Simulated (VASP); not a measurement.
# HfO2 (Fm-3m) in VASP: single point with LDA

Aim: the single point of HfO2 with LDA.

All numbers are computed with VASP 6.6.1; they aren't measurements. Logs are shortened: lines on timing, memory, paths and dates and some standing lists are left out, and cuts for length are marked.

### 1 The cell of the first run

The structure is cubic, space group Fm-3m (No. 225). The conventional cell has a = 4.890 Å, b = 4.890 Å, c = 4.890 Å, α = 90.00°, β = 90.00°, γ = 90.00°. Hf (site symmetry m-3m) has 8 O at 2.12 Å within 2.8 Å. Within 2.8 Å of O (site symmetry -43m) lie 4 Hf at 2.12 Å and 6 O at 2.44 Å.

### 2 Single point, LDA

Input file INCAR:

```
PREC = Accurate ; ENCUT = 600
EDIFF = 1E-6 ; ISMEAR = 0
SIGMA = 0.01 ; LREAL = False
LASPH = True ; NELM = 120
ALGO = Normal ; ISIF = 2
LWAVE = False ; LCHARG = False
NBANDS = 18 ; GGA_COMPAT = False
```

Input file KPOINTS:

```
regular mesh
0
Gamma
  8 8 8
```

Input file POSCAR:

```
HfO2
1.0
    0.0000000000      2.4447908718      2.4447908718
    2.4447908718      0.0000000000      2.4447908718
    2.4447908718      2.4447908718      0.0000000000
Hf O
1 2
Direct
    0.0000000000      0.0000000000      0.0000000000
    0.2500000000      0.2500000000      0.2500000000
    0.7500000000      0.7500000000      0.7500000000
```

Potentials or basis: VASP PAW LDA potentials, release 64 (Hf_pv, O).

Run with:

```sh
cat potpaw_LDA.64/Hf_pv/POTCAR potpaw_LDA.64/O/POTCAR > POTCAR
mpirun -np 1 vasp_std > vasp.out
```

OUTCAR:

```text
PREC = Accurate
   ENCUT = 600
   EDIFF = 1E-6
   ISMEAR = 0
   LREAL = False
   LASPH = True
   NELM = 120
   ISIF = 2

 ion  position               nearest neighbor table
   1  0.000  0.000  0.000-   3 2.12   3 2.12   3 2.12   2 2.12   2 2.12   2 2.12   3 2.12   2 2.12

   2  0.250  0.250  0.250-   1 2.12   1 2.12   1 2.12   1 2.12
   3  0.750  0.750  0.750-   1 2.12   1 2.12   1 2.12   1 2.12

  LATTYP: Found a face centered cubic cell.
 ALAT       =     4.8895817436

  Lattice vectors:

 A1 = (   0.0000000000,   2.4447908718,   2.4447908718)
 A2 = (   2.4447908718,   0.0000000000,   2.4447908718)
 A3 = (   2.4447908718,   2.4447908718,   0.0000000000)

Analysis of symmetry for initial positions (statically):
=====================================================================
 Subroutine PRICEL returns:
 Original cell was already a primitive cell.

 Routine SETGRP: Setting up the symmetry group for a
 face centered cubic supercell.

 Subroutine GETGRP returns: Found 48 space group operations
 (whereof 48 operations were pure point group operations)
 out of a pool of 48 trial point group operations.

The static configuration has the point symmetry O_h .

Analysis of symmetry for dynamics (positions and initial velocities):
=====================================================================
 Subroutine PRICEL returns:
 Original cell was already a primitive cell.

 Routine SETGRP: Setting up the symmetry group for a
 face centered cubic supercell.

 Subroutine GETGRP returns: Found 48 space group operations
 (whereof 48 operations were pure point group operations)
 out of a pool of 48 trial point group operations.

The dynamic configuration has the point symmetry O_h .

 Subroutine INISYM returns: Found 48 space group operations
 (whereof 48 operations are pure point group operations),
 and found     1 'primitive' translations

----------------------------------------------------------------------------------------

                                     Primitive cell

  volume of cell :      29.2250

  direct lattice vectors                    reciprocal lattice vectors
     0.000000000  2.444790872  2.444790872    -0.204516470  0.204516470  0.204516470
     2.444790872  0.000000000  2.444790872     0.204516470 -0.204516470  0.204516470
     2.444790872  2.444790872  0.000000000     0.204516470  0.204516470 -0.204516470

  length of vectors
     3.457456408  3.457456408  3.457456408     0.354232918  0.354232918  0.354232918

  position of ions in fractional coordinates (direct lattice)
     0.000000000  0.000000000  0.000000000
     0.250000000  0.250000000  0.250000000
     0.750000000  0.750000000  0.750000000

  ion indices of the primitive-cell ions
   primitive index   ion index
                 1           1
                 2           2
                 3           3

----------------------------------------------------------------------------------------

 KPOINTS: regular mesh

Automatic generation of k-mesh.
 Grid dimensions read from file:
 generate k-points for:    8    8    8

 Generating k-lattice:

  Cartesian coordinates                     Fractional coordinates (reciprocal lattice)
    -0.025564559  0.025564559  0.025564559     0.125000000  0.000000000  0.000000000
     0.025564559 -0.025564559  0.025564559     0.000000000  0.125000000  0.000000000
     0.025564559  0.025564559 -0.025564559     0.000000000  0.000000000  0.125000000

  Length of vectors
     0.044279115  0.044279115  0.044279115

  Shift w.r.t. Gamma in fractional coordinates (k-lattice)
     0.000000000  0.000000000  0.000000000

 Subroutine IBZKPT returns following result:
 ===========================================

 Found     29 irreducible k-points:

 Following reciprocal coordinates:
            Coordinates               Weight
  0.000000  0.000000  0.000000      1.000000
  0.125000  0.000000  0.000000      8.000000
  0.250000  0.000000  0.000000      8.000000
  0.375000  0.000000  0.000000      8.000000
  0.500000  0.000000  0.000000      4.000000
  0.125000  0.125000  0.000000      6.000000
[... 16 lines left out ...]
  0.500000  0.250000  0.125000     48.000000
 -0.375000  0.250000  0.125000     24.000000
 [... further k-points ...]
   k-points           NKPTS =     29   k-points in BZ     NKDIM =     29   number of bands    NBANDS=     18
   number of dos      NEDOS =    301   number of ions     NIONS =      3
   total plane-waves  NPLWV =  21952
   dimension x,y,z NGX =    28 NGY =   28 NGZ =   28
   dimension x,y,z NGXF=    56 NGYF=   56 NGZF=   56
   ions per type =               1   2
   NGX,Y,Z   is equivalent  to a cutoff of  13.46, 13.46, 13.46 a.u.
   NGXF,Y,Z  is equivalent  to a cutoff of  26.93, 26.93, 26.93 a.u.
 SYSTEM =  unknown system
   PREC   = accura    normal or accurate (medium, high low for compatibility)
   ISTART =      0    job   : 0-new  1-cont  2-samecut
   ICHARG =      2    charge: 1-file 2-atom 10-const
   ISPIN  =      1    spin polarized calculation?
   LNONCOLLINEAR =      F non collinear calculations
   LSORBIT =      F    spin-orbit coupling
   LASPH  =      T    aspherical Exc in radial PAW
   ENCUT  =  600.0 eV  44.10 Ry    6.64 a.u.   6.91  6.91  6.91*2*pi/ulx,y,z
   NELM   =    120;   NELMIN=  2; NELMDL= -5     # of ELM steps
   EDIFF  = 0.1E-05   stopping-criterion for ELM
   LREAL  =      F    real-space projection
   EDIFFG = 0.1E-04   stopping-criterion for IOM
   NSW    =      0    number of steps for IOM
   IBRION =     -1    ionic relax: 0-MD 1-quasi-New 2-CG
   NFREE  =      0    steps in history (QN), initial steepest desc. (CG)
   ISIF   =      2    stress and relaxation
   ISYM   =      2    0-nonsym 1-usesym 2-fastsym
   POTIM  = 0.5000    time-step for ionic-motion
   TEBEG  =    0.0;   TEEND  =   0.0 temperature during run
   PSTRESS=    0.0 pullay stress
   NELECT =      22.0000    total number of electrons
   NUPDOWN=      -1.0000    fix difference up-down
   EMIN   =  10.00;   EMAX   =-10.00  energy-range for DOS
   EFERMI =   0.00;   METHOD = LEGACY
   ISMEAR =     0;   SIGMA  =   0.01  broadening in eV -4-tet -1-fermi 0-gaus
   EFERMI_NEDOS =   21; number of points for ismear=-14 and -15
   IALGO  =     38    algorithm
   IMIX   =      4    mixing-type and parameters
     AMIX     =   0.40;   BMIX     =  1.00
     AMIX_MAG =   1.60;   BMIX_MAG =  1.00
  volume/ion in A,a.u.               =       9.74        65.74
  Fermi-wavevector in a.u.,A,eV,Ry     =   1.489238  2.814251 30.175393  2.217829
  Thomas-Fermi vector in A             =   2.602171
   LORBIT       =      0    0 simple, 1 ext, 2 COOP (PROOUT), +10 PAW based schemes
   GGA     = CA    functional components
   LHFCALC =     F    Hartree Fock is set to
   AEXX    =    0.0000 exact exchange contribution
   IVDW    =     0    specifies the selected vdW correction
   LEPSILON=     F    determine dielectric tensor
   LRPA    =     F    only Hartree local field effects (RPA)
 non-spin polarized calculation
 Gauss-broadening in eV      SIGMA  =   0.01
  energy-cutoff  :      600.00
  volume of cell :       29.23
 maximum number of plane-waves:       992
   NGX = 13   NGY = 13   NGZ = 13

 number of electron      22.0000008 magnetization

 Free energy of the ion-electron system (eV)
  ---------------------------------------------------
  ext. energy  EPLUGINS =         0.00000000
  ---------------------------------------------------
  free energy    TOTEN  =       -32.98281514 eV

  energy without entropy =      -32.98281514  energy(sigma->0) =      -32.98281514

 E-fermi :   5.1026     XC(G=0): -12.8899

 val. band max:        5.0486731721   @ k =   0.5000   0.5000   0.0000
 cond. band min:       8.9292470296   @ k =   0.5000   0.5000   0.0000
 fundamental gap:      3.8805738574
 Fermi energy:         5.1025921907

 k-point     1 :       0.0000    0.0000    0.0000
  band No.  band energies     occupation
      1     -23.9762      2.00000
      2     -23.9762      2.00000
      3     -23.9762      2.00000
      4     -14.1379      2.00000
      5     -10.3956      2.00000
      6      -1.0698      2.00000
[... 10 lines left out ...]
     17      16.8476      0.00000
     18      18.2917      0.00000

 k-point     2 :       0.1250    0.0000    0.0000
  band No.  band energies     occupation
      1     -24.0954      2.00000
      2     -23.9885      2.00000
      3     -23.9885      2.00000
      4     -13.8540      2.00000
      5     -10.6307      2.00000
      6      -0.8953      2.00000
[... 10 lines left out ...]
     17      16.4973      0.00000
     18      18.2877      0.00000

 k-point     3 :       0.2500    0.0000    0.0000
  band No.  band energies     occupation
      1     -24.3646      2.00000
      2     -24.0180      2.00000
      3     -24.0180      2.00000
      4     -13.2148      2.00000
      5     -11.0507      2.00000
      6      -0.4722      2.00000
[... 10 lines left out ...]
     17      15.9063      0.00000
     18      18.2628      0.00000

 k-point     4 :       0.3750    0.0000    0.0000
  band No.  band energies     occupation
      1     -24.6118      2.00000
      2     -24.0471      2.00000
      3     -24.0471      2.00000
      4     -12.7727      2.00000
      5     -11.1482      2.00000
      6      -0.0738      2.00000
[... 10 lines left out ...]
     17      15.6107      0.00000
     18      18.2186      0.00000

 k-point     5 :       0.5000    0.0000    0.0000
  band No.  band energies     occupation
      1     -24.7088      2.00000
      2     -24.0591      2.00000
      3     -24.0591      2.00000
      4     -12.7075      2.00000
      5     -11.0338      2.00000
      6       0.0695      2.00000
[... 10 lines left out ...]
     17      15.5742      0.00000
     18      18.2581      0.00000

 k-point     6 :       0.1250    0.1250    0.0000
  band No.  band energies     occupation
      1     -24.1060      2.00000
      2     -24.0070      2.00000
      3     -24.0070      2.00000
      4     -13.7520      2.00000
      5     -10.7125      2.00000
      6      -0.8537      2.00000
[... 10 lines left out ...]
     17      16.4858      0.00000
     18      18.2830      0.00000

 k-point     7 :       0.2500    0.1250    0.0000
  band No.  band energies     occupation
      1     -24.3052      2.00000
      2     -24.0408      2.00000
      3     -24.0395      2.00000
      4     -13.2005      2.00000
      5     -11.0861      2.00000
      6      -0.5178      2.00000
[... 10 lines left out ...]
     17      16.0584      0.00000
     18      18.2775      0.00000

 k-point     8 :       0.3750    0.1250    0.0000
  band No.  band energies     occupation
      1     -24.5367      2.00000
      2     -24.0903      2.00000
      3     -24.0699      2.00000
      4     -12.6412      2.00000
      5     -11.3062      2.00000
      6      -0.1718      2.00000
[... 10 lines left out ...]
     17      16.1021      0.00000
     18      18.2558      0.00000
[... 229 lines left out ...]
     17      18.0118      0.00000
     18      18.2956      0.00000

 k-point    20 :      -0.3750    0.3750    0.0000
  band No.  band energies     occupation
      1     -24.5986      2.00000
      2     -24.3674      2.00000
      3     -24.1431      2.00000
      4     -11.9106      2.00000
      5     -11.3802      2.00000
      6      -1.4795      2.00000
[... 10 lines left out ...]
     17      18.2544      0.00000
     18      18.3013      0.00000

 k-point    21 :       0.5000    0.5000    0.0000
  band No.  band energies     occupation
      1     -24.7481      2.00000
      2     -24.1833      2.00000
      3     -24.1833      2.00000
      4     -12.0899      2.00000
      5     -11.1759      2.00000
      6      -2.2691      2.00000
[... 10 lines left out ...]
     17      18.2793      0.00000
     18      19.5298      0.00000

 k-point    22 :       0.3750    0.2500    0.1250
  band No.  band energies     occupation
      1     -24.4445      2.00000
      2     -24.1407      2.00000
      3     -24.0562      2.00000
      4     -12.6315      2.00000
      5     -11.3960      2.00000
      6      -0.4048      2.00000
[... 10 lines left out ...]
     17      15.9150      0.00000
     18      18.2771      0.00000

 k-point    23 :       0.5000    0.2500    0.1250
  band No.  band energies     occupation
      1     -24.5641      2.00000
      2     -24.2358      2.00000
      3     -24.0897      2.00000
      4     -12.2027      2.00000
      5     -11.4755      2.00000
      6      -0.4117      2.00000
[... 10 lines left out ...]
     17      16.5867      0.00000
     18      18.2715      0.00000

 k-point    24 :      -0.3750    0.2500    0.1250
  band No.  band energies     occupation
      1     -24.6101      2.00000
      2     -24.2739      2.00000
      3     -24.1063      2.00000
      4     -12.1717      2.00000
      5     -11.3333      2.00000
      6      -0.4086      2.00000
[... 10 lines left out ...]
     17      16.5435      0.00000
     18      18.2702      0.00000

 [... further k-points ...]

------------------------ aborting loop because EDIFF is reached ----------------------------------------

  FORCE on cell =-STRESS in cart. coord.  units (eV):
  Direction    XX          YY          ZZ          XY          YZ          ZX
  --------------------------------------------------------------------------------------
  -------------------------------------------------------------------------------------
  Total        3.2876432      3.2876432      3.2876432      0.0000000      0.0000000     -0.0000000
  in kB      180.2354095    180.2354095    180.2354095      0.0000000      0.0000000     -0.0000000
  external PRESSURE =     180.2354095 kB  Pullay stress =       0.0000000 kB

 VOLUME and BASIS-vectors are now :
 -----------------------------------------------------------------------------
  energy-cutoff  :      600.00
  volume of cell :       29.23
      direct lattice vectors                 reciprocal lattice vectors
     0.000000000  2.444790872  2.444790872    -0.204516470  0.204516470  0.204516470
     2.444790872  0.000000000  2.444790872     0.204516470 -0.204516470  0.204516470
     2.444790872  2.444790872  0.000000000     0.204516470  0.204516470 -0.204516470

 POSITION                                       TOTAL-FORCE (eV/Angst)
 -----------------------------------------------------------------------------------
      0.00000      0.00000      0.00000         0.000000      0.000000      0.000000
      1.22240      1.22240      1.22240        -0.000000     -0.000000     -0.000000
      3.66719      3.66719      3.66719         0.000000      0.000000      0.000000
 -----------------------------------------------------------------------------------
    total drift:                                0.000000      0.000000      0.000000

  FREE ENERGIE OF THE ION-ELECTRON SYSTEM (eV)
  ---------------------------------------------------
  free  energy   TOTEN  =       -32.9828151412 eV

  energy  without entropy=      -32.9828151412  energy(sigma->0) =      -32.98281514
```

Wall time 17 s (1 thread of Intel Xeon 8481C, shared host); peak memory 0.15 GiB.

What came out:

* Free energy: -32.9828 eV
* Pressure: 18.0 GPa
* Band gap on the k mesh: 3.88 eV

Caveat: the cell stands under pressure; spin-orbit coupling is left out, which moves the levels of the heavy elements.
